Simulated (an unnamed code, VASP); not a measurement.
Al: VASP beside the unnamed code

Contents of INCAR:

```
SYSTEM = Al
ALGO     = Fast           ! electronic algorithm
EDIFF    = 1E-6           ! SCF threshold, eV
EDIFFG   = -0.025         ! ionic threshold
ENCUT    = 600            ! plane-wave cutoff, eV
GGA      = PE             ! functional
IBRION   = 2              ! ionic algorithm
ISIF     = 3              ! what is computed and relaxed
ISMEAR   = 0              ! smearing method
LASPH    = .TRUE.         ! aspherical terms in the spheres
LCHARG   = .FALSE.        ! write CHGCAR
LREAL    = .FALSE.        ! projectors in reciprocal space
LWAVE    = .FALSE.        ! write WAVECAR
NELM     = 100            ! most SCF steps
NSW      = 80             ! ionic steps
PREC     = Accurate       ! precision mode
SIGMA    = 0.2            ! smearing width, eV
```

Contents of KPOINTS:

```
k-points
0
G
  8 4 4
  0 0 0
```

Contents of POSCAR:

```
Al
1.0
   -0.0408766114      0.0205836380      2.7571559710
    2.8485014125     -4.8708758667     -0.0758870664
    2.7086251038      4.7900295510     -0.0052223644
Al
4
Direct
    0.5125585034      0.0104805375      0.0373360295
    0.5120830113      0.9795096776      0.4426746763
    0.4738470280      0.5017350975      1.0124190247
    0.5015114572      0.5082746875      0.5075702696
```

Input for the unnamed code:

```yaml
crystal:
  lattice:
    - [-0.0408766114, 0.020583638, 2.757155971]
    - [2.8485014125, -4.8708758667, -0.0758870664]
    - [2.7086251038, 4.790029551, -0.0052223644]
  atoms:
    - { symbol: Al, position: [0.5125585034, 0.0104805375, 0.0373360295] }
    - { symbol: Al, position: [0.5120830113, 0.9795096776, 0.4426746763] }
    - { symbol: Al, position: [0.473847028, 0.5017350975, 1.0124190247] }
    - { symbol: Al, position: [0.5015114572, 0.5082746875, 0.5075702696] }
basis:
  ecutwfc: 420
kpoints:
  mp_grid: { grid: [8, 4, 4] }
hamiltonian:
  xc: pbe
scf:
  occupations: { method: gaussian, width: 0.2 }
  lower_state_search: "off"
output:
  forces: true
  stress: true
  eigenvalues: true
relax:
  adjacent_minimum: "off"
  f_tol: 0.025
  max_steps: 60
  cell: { stress_tol: 0.25 }
```

Change from the starting cell: cell x4, atoms moved at random (sigma 0.1 Å) and cell strained at random (1.5 %), then relaxed without symmetry.

Alike in both runs: task relaxation of cell and atoms; functional PBE; k mesh 8 × 4 × 4; occupations gaussian, width 0.2 eV; no spin polarisation.

|  | VASP | unnamed code |
| --- | --- | --- |
| version | VASP 6.6.1 | unnamed code |
| potentials or method | VASP PAW PBE potentials, release 64 (Al) | scalar-relativistic, plane waves, PAW |
| plane-wave cutoff (eV) | 600 | 420 |
| valence electrons in the cell | 12 | 12 |

```csv
,VASP,unnamed code,unnamed code less VASP
"gap on the k mesh at the Fermi level, each at its own relaxed structure (eV)",none,none,-
relaxed volume (Å³/atom),16.52,16.51,-0.007
relaxed length of the cell vector where the two differ most in proportion (Å),5.662,4.971,-0.6904
```

A gap of «none» marks a metal or a gap that the smearing closes. One of these differences is far larger than is usual between the two programs; its cause wasn't traced.

Time and hardware:

- unnamed code: 101 s of wall time on 1 thread of an Arm Neoverse V1, started by `dft run input.yaml --threads 1 --pin off --max-ram 2560MiB --backend cpu --events-out ev --progress --plain --runs-dir out`.

Each time is that of a single run on a host shared with other jobs, which can slow it. The unnamed code's time covers its whole relaxation, of 16 steps. The unnamed code was a development build.
